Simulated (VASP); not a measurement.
# Be (P6_3/mmc) in VASP: notebook

Runs on Be. Level: r2SCAN. Tasks: single point.

Program: VASP 6.6.1. These are calculated values, not measurements. Logs are shortened: lines on timing, memory, paths and dates and some standing lists are left out, and cuts for length are marked.

## 1. The cell of the first run

Symmetry: P6_3/mmc, No. 194, hexagonal system. The conventional cell has a = 2.265 Å, b = 2.265 Å, c = 3.561 Å, α = 90.00°, β = 90.00°, γ = 120.00°. Within 2.9 Å of Be (site symmetry -6m2) lie 12 Be at 2.21 to 2.26 Å.

## 2. Single point, r2SCAN

File POSCAR:

```
Be
1.0
    2.2645998697      0.0000000000      0.0000000000
   -1.1322999349      1.9612010165      0.0000000000
    0.0000000000      0.0000000000      3.5612588026
Be
2
Direct
    0.3333333333      0.6666666667      0.2500000000
    0.6666666667      0.3333333333      0.7500000000
```

File INCAR.step1:

```
ALGO = Normal
EDIFF = 1E-4
ENCUT = 520
GGA = PE
ISMEAR = 1
LASPH = T
LCHARG = F
LREAL = F
LWAVE = T
NBANDS = 9
NELM = 100
PREC = Accurate
SIGMA = 0.3
```

File INCAR.step2:

```
ALGO = Normal
EDIFF = 1E-6
ENCUT = 520
ISIF = 2
ISMEAR = 1
ISTART = 1
LASPH = T
LCHARG = F
LMIXTAU = T
LREAL = F
LWAVE = F
METAGGA = R2SCAN
NBANDS = 9
NELM = 100
PREC = Accurate
SIGMA = 0.3
```

File KPOINTS:

```
k-points
0
Gamma
  16 16 9
```

Potentials or basis: VASP PAW PBE potentials, release 64 (Be).

The run is started by

```console
$ cat potpaw_PBE.64/Be/POTCAR > POTCAR
$ cp INCAR.step1 INCAR
$ mpirun -np 1 vasp_std > vasp.out
$ cp INCAR.step2 INCAR
$ mpirun -np 1 vasp_std > vasp.out
```

OUTCAR:

```text
EDIFF = 1E-6
   ENCUT = 520
   ISIF = 2
   ISMEAR = 1
   ISTART = 1
   LASPH = T
   LREAL = F
   METAGGA = R2SCAN
   NELM = 100
   PREC = Accurate

 ion  position               nearest neighbor table
   1  0.333  0.667  0.250-   2 2.21   2 2.21   2 2.21   2 2.21   2 2.21   2 2.21
   2  0.667  0.333  0.750-   1 2.21   1 2.21   1 2.21   1 2.21   1 2.21   1 2.21

  LATTYP: Found a hexagonal cell.
 ALAT       =     2.2645998697
 C/A-ratio  =     1.5725775004

  Lattice vectors:

 A1 = (   2.2645998697,   0.0000000000,   0.0000000000)
 A2 = (  -1.1322999349,   1.9612010165,   0.0000000000)
 A3 = (   0.0000000000,   0.0000000000,   3.5612588026)

Analysis of symmetry for initial positions (statically):
=====================================================================
 Subroutine PRICEL returns:
 Original cell was already a primitive cell.

 Routine SETGRP: Setting up the symmetry group for a
 hexagonal supercell.

 Subroutine GETGRP returns: Found 24 space group operations
 (whereof 12 operations were pure point group operations)
 out of a pool of 24 trial point group operations.

The static configuration has the point symmetry D_3d.
 The point group associated with its full space group is D_6h.

Analysis of symmetry for dynamics (positions and initial velocities):
=====================================================================
 Subroutine PRICEL returns:
 Original cell was already a primitive cell.

 Routine SETGRP: Setting up the symmetry group for a
 hexagonal supercell.

 Subroutine GETGRP returns: Found 24 space group operations
 (whereof 12 operations were pure point group operations)
 out of a pool of 24 trial point group operations.

The dynamic configuration has the point symmetry D_3d.
 The point group associated with its full space group is D_6h.

 Subroutine INISYM returns: Found 24 space group operations
 (whereof 12 operations are pure point group operations),
 and found     1 'primitive' translations

----------------------------------------------------------------------------------------

                                     Primitive cell

  volume of cell :      15.8167

  direct lattice vectors                    reciprocal lattice vectors
     2.264599870  0.000000000  0.000000000     0.441579112  0.254945819  0.000000000
    -1.132299935  1.961201017  0.000000000     0.000000000  0.509891639  0.000000000
[... 84 lines left out ...]
   NELM   =    100;   NELMIN=  2; NELMDL=  0     # of ELM steps
   EDIFF  = 0.1E-05   stopping-criterion for ELM
   LREAL  =      F    real-space projection
[... 7 lines left out ...]
   TEBEG  =    0.0;   TEEND  =   0.0 temperature during run
   PSTRESS=    0.0 pullay stress
   NELECT =       4.0000    total number of electrons
   NUPDOWN=      -1.0000    fix difference up-down
   EMIN   =  10.00;   EMAX   =-10.00  energy-range for DOS
   EFERMI =   0.00;   METHOD = LEGACY
   ISMEAR =     1;   SIGMA  =   0.30  broadening in eV -4-tet -1-fermi 0-gaus
   EFERMI_NEDOS =   21; number of points for ismear=-14 and -15
   IALGO  =     38    algorithm
   IMIX   =      4    mixing-type and parameters
     AMIX     =   0.40;   BMIX     =  1.00
     AMIX_MAG =   1.60;   BMIX_MAG =  1.00
  volume/ion in A,a.u.               =       7.91        53.37
  Fermi-wavevector in a.u.,A,eV,Ry     =   1.035275  1.956386 14.582651  1.071795
  Thomas-Fermi vector in A             =   2.169611
   LORBIT       =      0    0 simple, 1 ext, 2 COOP (PROOUT), +10 PAW based schemes
   METAGGA = R2SCAN    functional components
   LHFCALC =     F    Hartree Fock is set to
   AEXX    =    0.0000 exact exchange contribution
   IVDW    =     0    specifies the selected vdW correction
   LEPSILON=     F    determine dielectric tensor
   LRPA    =     F    only Hartree local field effects (RPA)
 non-spin polarized calculation
 Methfessel and Paxton  Order N= 1 SIGMA  =   0.30
  energy-cutoff  :      520.00
  volume of cell :       15.82
 maximum number of plane-waves:       440
 NGX is ok and might be reduce to    18

 number of electron       4.0000000 magnetization

 Free energy of the ion-electron system (eV)
  ---------------------------------------------------
  ext. energy  EPLUGINS =         0.00000000
  ---------------------------------------------------
  free energy    TOTEN  =        -8.68627340 eV

  energy without entropy =       -8.68685865  energy(sigma->0) =       -8.68646849

 E-fermi :   7.0591     XC(G=0): -11.2598

 val. band max:        6.7358127577   @ k =   0.3125   0.1875   0.0000
 cond. band min:       7.0892127026   @ k =   0.3125   0.1250   0.0000
 fundamental gap:      0.3533999449
 Fermi energy:         7.0591458780

 k-point     1 :       0.0000    0.0000    0.0000
  band No.  band energies     occupation
      1      -5.1123      2.00000
      2       2.3884      2.00000
      3       8.2094     -0.00000
      4      24.4292      0.00000
      5      24.4292      0.00000
      6      27.4690      0.00000
      7      27.4690      0.00000
      8      29.8336      0.00000
      9      35.5731      0.00000
[... 265 lines left out ...]
 k-point    24 :       0.2500    0.1875    0.0000
  band No.  band energies     occupation
      1      -0.6129      2.00000
      2       8.0923     -0.00001
      3       8.2287     -0.00000
      4      11.2047     -0.00000
      5      15.3038      0.00000
      6      19.8679      0.00000
      7      22.9486      0.00000
      8      24.2573      0.00000
      9      25.0126      0.00000

 [... further k-points ...]

------------------------ aborting loop because EDIFF is reached ----------------------------------------

  FORCE on cell =-STRESS in cart. coord.  units (eV):
  Direction    XX          YY          ZZ          XY          YZ          ZX
  --------------------------------------------------------------------------------------
  -------------------------------------------------------------------------------------
  Total        0.0187726      0.0187726      0.0190191     -0.0000000      0.0000000      0.0000000
  in kB        1.9015985      1.9015985      1.9265623     -0.0000000      0.0000000      0.0000000
  external PRESSURE =       1.9099198 kB  Pullay stress =       0.0000000 kB

 VOLUME and BASIS-vectors are now :
 -----------------------------------------------------------------------------
  energy-cutoff  :      520.00
  volume of cell :       15.82
      direct lattice vectors                 reciprocal lattice vectors
     2.264599870  0.000000000  0.000000000     0.441579112  0.254945819  0.000000000
    -1.132299935  1.961201017  0.000000000     0.000000000  0.509891639  0.000000000
     0.000000000  0.000000000  3.561258803     0.000000000  0.000000000  0.280799587

 POSITION                                       TOTAL-FORCE (eV/Angst)
 -----------------------------------------------------------------------------------
     -0.00000      1.30747      0.89031        -0.000000      0.000000      0.000000
      1.13230      0.65373      2.67094         0.000000     -0.000000      0.000000
 -----------------------------------------------------------------------------------
    total drift:                                0.000000     -0.000000      0.000000

  FREE ENERGIE OF THE ION-ELECTRON SYSTEM (eV)
  ---------------------------------------------------
  free  energy   TOTEN  =        -8.6862734044 eV

  energy  without entropy=       -8.6868586500  energy(sigma->0) =       -8.68646849
```

It took 55 s on 1 thread of Intel Xeon Platinum 8488C (Sapphire Rapids), shared host; peak memory 0.13 GiB.

What came out:

```
Free energy            : -8.6863 eV
Pressure               : 0.2 GPa
Band gap on the k mesh : zero (bands 2 and 3 overlap by 1.70 eV)
```

Levels at points of the mesh, in eV from the Fermi level:
```csv
k point,band 1,band 2,band 3,band 4,band 5,band 6
"(0.00, 0.00, 0.00)",-12.17,-4.67,1.15,17.37,17.37,20.41
"(0.50, 0.00, 0.00)",-5.34,-3.31,4.00,6.85,7.29,10.25
```

Caveat: the PAW data sets were made with another functional, which shifts forces and pressure a little.

## 3. Single point, r2SCAN

POSCAR is that of step 2.

File INCAR.step1:

```
  PREC = Accurate
  ENCUT = 520
  ISMEAR = -1
  SIGMA = 0.1
  LREAL = F
  LASPH = T
  NELM = 100
  NBANDS = 9
  GGA = PE
  ALGO = Normal
  EDIFF = 1E-4
  LWAVE = T
  LCHARG = F
```

File INCAR.step2:

```
  PREC = Accurate
  ENCUT = 520
  EDIFF = 1E-6
  ISMEAR = -1
  SIGMA = 0.1
  LREAL = F
  LASPH = T
  NELM = 100
  ALGO = Normal
  ISIF = 2
  LWAVE = F
  LCHARG = F
  METAGGA = R2SCAN
  LMIXTAU = T
  NBANDS = 9
  ISTART = 1
```

File KPOINTS:

```
Automatic mesh
0
Gamma
  17 17 9
```

Potentials or basis: VASP PAW PBE potentials, release 64 (Be).

The run is started by

```console
$ cat potpaw_PBE.64/Be/POTCAR > POTCAR
$ cp INCAR.step1 INCAR
$ mpirun -np 1 vasp_std > vasp.out
$ cp INCAR.step2 INCAR
$ mpirun -np 1 vasp_std > vasp.out
```

OUTCAR:

```text
PREC = Accurate
   ENCUT = 520
   EDIFF = 1E-6
   ISMEAR = -1
   LREAL = F
   LASPH = T
   NELM = 100
   ISIF = 2
   METAGGA = R2SCAN
   ISTART = 1

 ion  position               nearest neighbor table
   1  0.333  0.667  0.250-   2 2.21   2 2.21   2 2.21   2 2.21   2 2.21   2 2.21
   2  0.667  0.333  0.750-   1 2.21   1 2.21   1 2.21   1 2.21   1 2.21   1 2.21

  LATTYP: Found a hexagonal cell.
 ALAT       =     2.2645998697
 C/A-ratio  =     1.5725775004

  Lattice vectors:

 A1 = (   2.2645998697,   0.0000000000,   0.0000000000)
 A2 = (  -1.1322999349,   1.9612010165,   0.0000000000)
 A3 = (   0.0000000000,   0.0000000000,   3.5612588026)

Analysis of symmetry for initial positions (statically):
=====================================================================
 Subroutine PRICEL returns:
 Original cell was already a primitive cell.

 Routine SETGRP: Setting up the symmetry group for a
 hexagonal supercell.

 Subroutine GETGRP returns: Found 24 space group operations
 (whereof 12 operations were pure point group operations)
 out of a pool of 24 trial point group operations.

The static configuration has the point symmetry D_3d.
 The point group associated with its full space group is D_6h.

Analysis of symmetry for dynamics (positions and initial velocities):
=====================================================================
 Subroutine PRICEL returns:
 Original cell was already a primitive cell.

 Routine SETGRP: Setting up the symmetry group for a
 hexagonal supercell.

 Subroutine GETGRP returns: Found 24 space group operations
 (whereof 12 operations were pure point group operations)
 out of a pool of 24 trial point group operations.

The dynamic configuration has the point symmetry D_3d.
 The point group associated with its full space group is D_6h.

 Subroutine INISYM returns: Found 24 space group operations
 (whereof 12 operations are pure point group operations),
 and found     1 'primitive' translations

[... 118 lines left out ...]
   LORBIT       =      0    0 simple, 1 ext, 2 COOP (PROOUT), +10 PAW based schemes
   METAGGA = R2SCAN    functional components
   LHFCALC =     F    Hartree Fock is set to
   AEXX    =    0.0000 exact exchange contribution
   IVDW    =     0    specifies the selected vdW correction
   LEPSILON=     F    determine dielectric tensor
   LRPA    =     F    only Hartree local field effects (RPA)
 non-spin polarized calculation
  energy-cutoff  :      520.00
  volume of cell :       15.82
 maximum number of plane-waves:       440
 NGX is ok and might be reduce to    18

 number of electron       4.0000000 magnetization

 Free energy of the ion-electron system (eV)
  ---------------------------------------------------
  ext. energy  EPLUGINS =         0.00000000
  ---------------------------------------------------
  free energy    TOTEN  =        -8.67880131 eV

  energy without entropy =       -8.67294646  energy(sigma->0) =       -8.67587388

 E-fermi :   7.0902     XC(G=0): -11.2598

 val. band max:        7.0163615185   @ k =   0.2941   0.2941   0.0000
 cond. band min:       7.0930264723   @ k =   0.2941   0.2353   0.0000
 fundamental gap:      0.0766649539
 Fermi energy:         7.0902369038

 k-point     1 :       0.0000    0.0000    0.0000
  band No.  band energies     occupation
      1      -5.1124      2.00000
      2       2.3883      2.00000
      3       8.2099      0.00003
      4      24.4289      0.00000
      5      24.4289      0.00000
      6      27.4689      0.00000
      7      27.4689      0.00000
      8      29.8348      0.00000
      9      35.5733      0.00000
[... 265 lines left out ...]
 k-point    24 :       0.1765    0.1765    0.0000
  band No.  band energies     occupation
      1      -2.2038      2.00000
      2       6.1020      1.99990
      3       8.7060      0.00000
      4      13.7460      0.00000
      5      16.5891      0.00000
      6      22.8424      0.00000
      7      24.6192      0.00000
      8      25.2384      0.00000
      9      27.7423      0.00000

 [... further k-points ...]

------------------------ aborting loop because EDIFF is reached ----------------------------------------

  FORCE on cell =-STRESS in cart. coord.  units (eV):
  Direction    XX          YY          ZZ          XY          YZ          ZX
  --------------------------------------------------------------------------------------
  -------------------------------------------------------------------------------------
  Total        0.0358869      0.0358869      0.0015976     -0.0000000      0.0000000      0.0000000
  in kB        3.6352104      3.6352104      0.1618272     -0.0000000      0.0000000      0.0000000
  external PRESSURE =       2.4774160 kB  Pullay stress =       0.0000000 kB

 VOLUME and BASIS-vectors are now :
 -----------------------------------------------------------------------------
  energy-cutoff  :      520.00
  volume of cell :       15.82
      direct lattice vectors                 reciprocal lattice vectors
     2.264599870  0.000000000  0.000000000     0.441579112  0.254945819  0.000000000
    -1.132299935  1.961201017  0.000000000     0.000000000  0.509891639  0.000000000
     0.000000000  0.000000000  3.561258803     0.000000000  0.000000000  0.280799587

 POSITION                                       TOTAL-FORCE (eV/Angst)
 -----------------------------------------------------------------------------------
     -0.00000      1.30747      0.89031         0.000000     -0.000000      0.000000
      1.13230      0.65373      2.67094        -0.000000      0.000000      0.000000
 -----------------------------------------------------------------------------------
    total drift:                                0.000000     -0.000000      0.000000

  FREE ENERGIE OF THE ION-ELECTRON SYSTEM (eV)
  ---------------------------------------------------
  free  energy   TOTEN  =        -8.6788013064 eV

  energy  without entropy=       -8.6729464567  energy(sigma->0) =       -8.67587388
```

Wall time 64 s (1 thread of Intel Xeon Platinum 8488C (Sapphire Rapids), shared host); peak memory 0.13 GiB.

Results:

- Free energy: -8.6788 eV
- Pressure: 0.2 GPa
- Band gap on the k mesh: zero (bands 2 and 3 overlap by 1.41 eV)

Stress tensor (GPa, compression positive):
```
0.36 0.00 0.00
0.00 0.36 0.00
0.00 0.00 0.02
```

Caveat: the PAW data sets were made with another functional, which shifts forces and pressure a little.

(Continued in part 2 of 2.)

The gap in the log of VASP goes by the Fermi energy; the results here count the filled bands.